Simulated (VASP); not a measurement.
# MoP3 (P6/mmm) in VASP: single point with PBE

Aim: the single point of MoP3 with PBE.

All numbers are computed with VASP 6.6.1; they aren't measurements. Logs are shortened: lines on timing, memory, paths and dates and some standing lists are left out, and cuts for length are marked.

**1. The cell of the first run**

It takes space group P6/mmm (No. 191, hexagonal). Conventional cell: a = 4.389 Å, b = 4.389 Å, c = 4.684 Å, α = 90.00°, β = 90.00°, γ = 120.00°. Mo (site symmetry 6/mmm) has 8 P at 2.34 to 2.53 Å within 3.1 Å. P (site symmetry 6/mmm) has 2 Mo at 2.34 Å within 3.1 Å. Within 3.3 Å of P (site symmetry -6m2) lie 3 P at 2.53 Å and 3 Mo at 2.53 Å.

**2. Single point, PBE**

Contents of INCAR:

```
SYSTEM = MoP3
PREC = Accurate
ENCUT = 500
EDIFF = 1E-6
ISMEAR = 0
SIGMA = 0.1
LREAL = .False.
LASPH = .True.
NELM = 120
ALGO = Normal
ISIF = 2
LWAVE = .False.
LCHARG = .False.
GGA = PE
NBANDS = 22
GGA_COMPAT = .False.
```

Contents of KPOINTS:

```
Automatic mesh
0
Gamma
  6 6 4
  0 0 0
```

Contents of POSCAR:

```
MoP3
1.0
    4.3891622073      0.0000000000      0.0000000000
   -2.1945811037      3.8011259729      0.0000000000
    0.0000000000      0.0000000000      4.6841897301
Mo P
1 3
Direct
    0.0000000000      0.0000000000      0.0000000000
    0.0000000000      0.0000000000      0.5000000000
    0.3333333333      0.6666666667      0.0000000000
    0.6666666667      0.3333333333      0.0000000000
```

Potentials or basis: VASP PAW PBE potentials, release 64 (Mo_sv, P).

The run is started by

```
> cat potpaw_PBE.64/Mo_sv/POTCAR potpaw_PBE.64/P/POTCAR > POTCAR
> mpirun -np 1 vasp_std > vasp.out
```

OUTCAR:

```text
SYSTEM = MoP3
   PREC = Accurate
   ENCUT = 500
   EDIFF = 1E-6
   ISMEAR = 0
   LREAL = .False.
   LASPH = .True.
   NELM = 120
   ISIF = 2
   GGA = PE

 ion  position               nearest neighbor table
   1  0.000  0.000  0.000-   2 2.34   2 2.34   4 2.53   3 2.53   4 2.53   3 2.53   4 2.53   3 2.53

   2  0.000  0.000  0.500-   1 2.34   1 2.34
   3  0.333  0.667  0.000-   4 2.53   1 2.53   4 2.53   1 2.53   1 2.53   4 2.53
   4  0.667  0.333  0.000-   3 2.53   1 2.53   3 2.53   1 2.53   1 2.53   3 2.53

  LATTYP: Found a hexagonal cell.
 ALAT       =     4.3891622073
 C/A-ratio  =     1.0672172749

  Lattice vectors:

 A1 = (   4.3891622073,   0.0000000000,   0.0000000000)
 A2 = (  -2.1945811037,   3.8011259729,   0.0000000000)
 A3 = (   0.0000000000,   0.0000000000,   4.6841897301)

Analysis of symmetry for initial positions (statically):
=====================================================================
 Subroutine PRICEL returns:
 Original cell was already a primitive cell.

 Routine SETGRP: Setting up the symmetry group for a
 hexagonal supercell.

 Subroutine GETGRP returns: Found 24 space group operations
 (whereof 24 operations were pure point group operations)
 out of a pool of 24 trial point group operations.

The static configuration has the point symmetry D_6h.

Analysis of symmetry for dynamics (positions and initial velocities):
=====================================================================
 Subroutine PRICEL returns:
 Original cell was already a primitive cell.

 Routine SETGRP: Setting up the symmetry group for a
 hexagonal supercell.

 Subroutine GETGRP returns: Found 24 space group operations
 (whereof 24 operations were pure point group operations)
 out of a pool of 24 trial point group operations.

The dynamic configuration has the point symmetry D_6h.

 Subroutine INISYM returns: Found 24 space group operations
 (whereof 24 operations are pure point group operations),
 and found     1 'primitive' translations

----------------------------------------------------------------------------------------

                                     Primitive cell

  volume of cell :      78.1499

  direct lattice vectors                    reciprocal lattice vectors
     4.389162207  0.000000000  0.000000000     0.227833913  0.131539971  0.000000000
    -2.194581104  3.801125973  0.000000000     0.000000000  0.263079942  0.000000000
     0.000000000  0.000000000  4.684189730     0.000000000  0.000000000  0.213484094

  length of vectors
     4.389162207  4.389162207  4.684189730     0.263079942  0.263079942  0.213484094

  position of ions in fractional coordinates (direct lattice)
     0.000000000  0.000000000  0.000000000
     0.000000000  0.000000000  0.500000000
     0.333333333  0.666666667  0.000000000
     0.666666667  0.333333333  0.000000000

  ion indices of the primitive-cell ions
   primitive index   ion index
                 1           1
                 2           2
                 3           3
                 4           4

----------------------------------------------------------------------------------------

 KPOINTS: Automatic mesh

Automatic generation of k-mesh.
 Grid dimensions read from file:
 generate k-points for:    6    6    4

 Generating k-lattice:

  Cartesian coordinates                     Fractional coordinates (reciprocal lattice)
     0.037972319  0.021923328  0.000000000     0.166666667  0.000000000  0.000000000
     0.000000000  0.043846657  0.000000000     0.000000000  0.166666667  0.000000000
     0.000000000  0.000000000  0.053371023     0.000000000  0.000000000  0.250000000

  Length of vectors
     0.043846657  0.043846657  0.053371023

  Shift w.r.t. Gamma in fractional coordinates (k-lattice)
     0.000000000  0.000000000  0.000000000

 Subroutine IBZKPT returns following result:
 ===========================================

 Found     21 irreducible k-points:

 Following reciprocal coordinates:
            Coordinates               Weight
  0.000000  0.000000  0.000000      1.000000
  0.166667  0.000000  0.000000      6.000000
  0.333333  0.000000  0.000000      6.000000
  0.500000  0.000000  0.000000      3.000000
  0.166667  0.166667  0.000000      6.000000
  0.333333  0.166667  0.000000     12.000000
[... 13 lines left out ...]
  0.333333  0.166667  0.500000     12.000000
  0.333333  0.333333  0.500000      2.000000
   k-points           NKPTS =     21   k-points in BZ     NKDIM =     21   number of bands    NBANDS=     22
   number of dos      NEDOS =    301   number of ions     NIONS =      4
   total plane-waves  NPLWV =  36864
   dimension x,y,z NGX =    32 NGY =   32 NGZ =   36
   dimension x,y,z NGXF=    64 NGYF=   64 NGZF=   72
   ions per type =               1   3
   NGX,Y,Z   is equivalent  to a cutoff of  12.12, 12.12, 12.78 a.u.
   NGXF,Y,Z  is equivalent  to a cutoff of  24.24, 24.24, 25.55 a.u.
 SYSTEM =  MoP3
   PREC   = accura    normal or accurate (medium, high low for compatibility)
   ISTART =      0    job   : 0-new  1-cont  2-samecut
   ICHARG =      2    charge: 1-file 2-atom 10-const
   ISPIN  =      1    spin polarized calculation?
   LNONCOLLINEAR =      F non collinear calculations
   LSORBIT =      F    spin-orbit coupling
   LASPH  =      T    aspherical Exc in radial PAW
   ENCUT  =  500.0 eV  36.75 Ry    6.06 a.u.   8.00  8.00  8.54*2*pi/ulx,y,z
   NELM   =    120;   NELMIN=  2; NELMDL= -5     # of ELM steps
   EDIFF  = 0.1E-05   stopping-criterion for ELM
   LREAL  =      F    real-space projection
   EDIFFG = 0.1E-04   stopping-criterion for IOM
   NSW    =      0    number of steps for IOM
   IBRION =     -1    ionic relax: 0-MD 1-quasi-New 2-CG
   NFREE  =      0    steps in history (QN), initial steepest desc. (CG)
   ISIF   =      2    stress and relaxation
   ISYM   =      2    0-nonsym 1-usesym 2-fastsym
   POTIM  = 0.5000    time-step for ionic-motion
   TEBEG  =    0.0;   TEEND  =   0.0 temperature during run
   PSTRESS=    0.0 pullay stress
   NELECT =      29.0000    total number of electrons
   NUPDOWN=      -1.0000    fix difference up-down
   EMIN   =  10.00;   EMAX   =-10.00  energy-range for DOS
   EFERMI =   0.00;   METHOD = LEGACY
   ISMEAR =     0;   SIGMA  =   0.10  broadening in eV -4-tet -1-fermi 0-gaus
   EFERMI_NEDOS =   21; number of points for ismear=-14 and -15
   IALGO  =     38    algorithm
   IMIX   =      4    mixing-type and parameters
     AMIX     =   0.40;   BMIX     =  1.00
     AMIX_MAG =   1.60;   BMIX_MAG =  1.00
  volume/ion in A,a.u.               =      19.54       131.85
  Fermi-wavevector in a.u.,A,eV,Ry     =   1.176426  2.223123 18.830174  1.383979
  Thomas-Fermi vector in A             =   2.312790
   LORBIT       =      0    0 simple, 1 ext, 2 COOP (PROOUT), +10 PAW based schemes
   GGA     = PE    functional components
   LHFCALC =     F    Hartree Fock is set to
   AEXX    =    0.0000 exact exchange contribution
   IVDW    =     0    specifies the selected vdW correction
   LEPSILON=     F    determine dielectric tensor
   LRPA    =     F    only Hartree local field effects (RPA)
 non-spin polarized calculation
 Gauss-broadening in eV      SIGMA  =   0.10
  energy-cutoff  :      500.00
  volume of cell :       78.15
 maximum number of plane-waves:      1996
   NGX = 17   NGY = 17   NGZ = 17

 number of electron      29.0000003 magnetization

 Free energy of the ion-electron system (eV)
  ---------------------------------------------------
  ext. energy  EPLUGINS =         0.00000000
  ---------------------------------------------------
  free energy    TOTEN  =       -25.80020132 eV

  energy without entropy =      -25.78482075  energy(sigma->0) =      -25.79251103

 E-fermi :   6.6165     XC(G=0): -10.1934

 val. band max:        6.6101103155   @ k =   0.3333   0.1667   0.2500
 cond. band min:       6.6179105698   @ k =   0.0000   0.0000   0.5000
 fundamental gap:      0.0078002543
 Fermi energy:         6.6165458794

 k-point     1 :       0.0000    0.0000    0.0000
  band No.  band energies     occupation
      1     -54.5016      2.00000
      2     -28.7866      2.00000
      3     -28.5960      2.00000
      4     -28.5960      2.00000
      5      -7.0009      2.00000
      6      -3.6007      2.00000
[... 14 lines left out ...]
     21      10.3202      0.00000
     22      10.6309      0.00000

 k-point     2 :       0.1667    0.0000    0.0000
  band No.  band energies     occupation
      1     -54.5015      2.00000
      2     -28.7863      2.00000
      3     -28.6009      2.00000
      4     -28.5971      2.00000
      5      -6.7139      2.00000
      6      -3.5834      2.00000
[... 14 lines left out ...]
     21      11.0784      0.00000
     22      11.7153      0.00000

 k-point     3 :       0.3333    0.0000    0.0000
  band No.  band energies     occupation
      1     -54.5013      2.00000
      2     -28.7857      2.00000
      3     -28.6108      2.00000
      4     -28.5993      2.00000
      5      -5.9125      2.00000
      6      -3.6854      2.00000
[... 14 lines left out ...]
     21      12.4977      0.00000
     22      12.9273      0.00000

 k-point     4 :       0.5000    0.0000    0.0000
  band No.  band energies     occupation
      1     -54.5011      2.00000
      2     -28.7854      2.00000
      3     -28.6156      2.00000
      4     -28.6004      2.00000
      5      -4.9307      2.00000
      6      -4.5512      2.00000
[... 14 lines left out ...]
     21      12.4365      0.00000
     22      14.3287      0.00000

 k-point     5 :       0.1667    0.1667    0.0000
  band No.  band energies     occupation
      1     -54.5013      2.00000
      2     -28.7859      2.00000
      3     -28.6073      2.00000
      4     -28.5997      2.00000
      5      -6.1699      2.00000
      6      -3.5849      2.00000
[... 342 lines left out ...]
 k-point    19 :       0.1667    0.1667    0.5000
  band No.  band energies     occupation
      1     -54.5011      2.00000
      2     -28.7953      2.00000
      3     -28.6071      2.00000
      4     -28.5995      2.00000
      5      -5.9272      2.00000
      6      -3.0617      2.00000
[... 14 lines left out ...]
     21      12.9992      0.00000
     22      13.7974      0.00000

 k-point    20 :       0.3333    0.1667    0.5000
  band No.  band energies     occupation
      1     -54.5009      2.00000
      2     -28.7948      2.00000
      3     -28.6128      2.00000
      4     -28.6028      2.00000
      5      -5.0195      2.00000
      6      -3.7444      2.00000
[... 14 lines left out ...]
     21      13.0050      0.00000
     22      13.2111      0.00000

 k-point    21 :       0.3333    0.3333    0.5000
  band No.  band energies     occupation
      1     -54.5008      2.00000
      2     -28.7947      2.00000
      3     -28.6093      2.00000
      4     -28.6093      2.00000
      5      -4.3084      2.00000
      6      -4.3084      2.00000
[... 14 lines left out ...]
     21      11.2893      0.00000
     22      12.2472      0.00000

------------------------ aborting loop because EDIFF is reached ----------------------------------------

  FORCE on cell =-STRESS in cart. coord.  units (eV):
  Direction    XX          YY          ZZ          XY          YZ          ZX
  --------------------------------------------------------------------------------------
  -------------------------------------------------------------------------------------
  Total        0.1572871      0.1572871     -0.0500845     -0.0000000      0.0000000      0.0000000
  in kB        3.2245952      3.2245952     -1.0268000     -0.0000000      0.0000000      0.0000000
  external PRESSURE =       1.8074635 kB  Pullay stress =       0.0000000 kB

 VOLUME and BASIS-vectors are now :
 -----------------------------------------------------------------------------
  energy-cutoff  :      500.00
  volume of cell :       78.15
      direct lattice vectors                 reciprocal lattice vectors
     4.389162207  0.000000000  0.000000000     0.227833913  0.131539971  0.000000000
    -2.194581104  3.801125973  0.000000000     0.000000000  0.263079942  0.000000000
     0.000000000  0.000000000  4.684189730     0.000000000  0.000000000  0.213484094

 POSITION                                       TOTAL-FORCE (eV/Angst)
 -----------------------------------------------------------------------------------
      0.00000      0.00000      0.00000         0.000000      0.000000     -0.000000
      0.00000      0.00000      2.34209         0.000000      0.000000     -0.000000
     -0.00000      2.53408      0.00000        -0.000000      0.000000     -0.000000
      2.19458      1.26704      0.00000         0.000000      0.000000      0.000000
 -----------------------------------------------------------------------------------
    total drift:                                0.000000     -0.000000     -0.000000

  FREE ENERGIE OF THE ION-ELECTRON SYSTEM (eV)
  ---------------------------------------------------
  free  energy   TOTEN  =       -25.8002013202 eV

  energy  without entropy=      -25.7848207456  energy(sigma->0) =      -25.79251103
```

Run time: 37 s. Hardware: 1 thread of Intel Xeon 8481C, shared host; peak memory 0.19 GiB.

Results:

| Quantity | Value |
| --- | --- |
| Free energy | -25.8002 eV |
| Pressure | 0.2 GPa |
| Band gap on the k mesh | zero (an odd number of electrons rules out a gap without spin polarisation) |

Stress tensor (GPa, compression positive):
```
 0.32  0.00  0.00
 0.00  0.32  0.00
 0.00  0.00 -0.10
```

Caveat: an odd number of electrons without spin polarisation forces a metal; a magnetic or distorted state may lie lower.
